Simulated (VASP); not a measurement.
## Sn2Te3Se: single point with PBE

Crystal: Sn2Te3Se.

```xyz
6
Lattice="10.5421 0.0000 0.0000 -5.2711 9.1298 0.0000 0.0000 0.0000 2.8625" Properties=species:S:1:pos:R:3 pbc="T T T"
Sn    0.0000    6.0865    1.4312
Sn    5.2711    3.0433    1.4312
Te    5.2711    0.0000    1.4312
Te   -2.6355    4.5649    1.4312
Te    2.6355    4.5649    1.4312
Se    0.0000    0.0000    1.4312
```

The cell was generated, and may not be a known phase.

```json
{"Program": "VASP 6.6.1", "Task": "single point", "Functional": "PBE", "Potentials or basis": "VASP PAW PBE potentials, release 64 (Sn_d, Te, Se)", "Cutoff": "520 eV", "k mesh": "3 × 3 × 6", "Occupations": "gaussian, width 0.1 eV", "Spin": "no spin polarisation"}
```

```json
{
  "Pressure": "0.0 GPa",
  "Band gap on the k mesh": "zero (bands 26 and 27 overlap by 1.55 eV)"
}
```

Levels at points of the mesh, in eV from the Fermi level:
```tsv
k point	band 23	band 24	band 25	band 26	band 27	band 28	band 29	band 30
(0.00, 0.00, 0.00)	-1.33	-1.17	-0.89	-0.89	2.95	2.95	3.54	4.01
(0.00, 0.00, 0.50)	-2.30	-2.30	-0.16	-0.16	0.11	0.55	0.55	2.13
```

It took 4 min on 1 thread of Intel Xeon 8259CL, with other jobs on the host, peak memory 0.45 GiB.

Caveat: the k points lie up to 0.37 Å⁻¹ apart, too coarse for converged energies and pressures of a metal; spin-orbit coupling is left out, which moves the levels of the heavy elements.
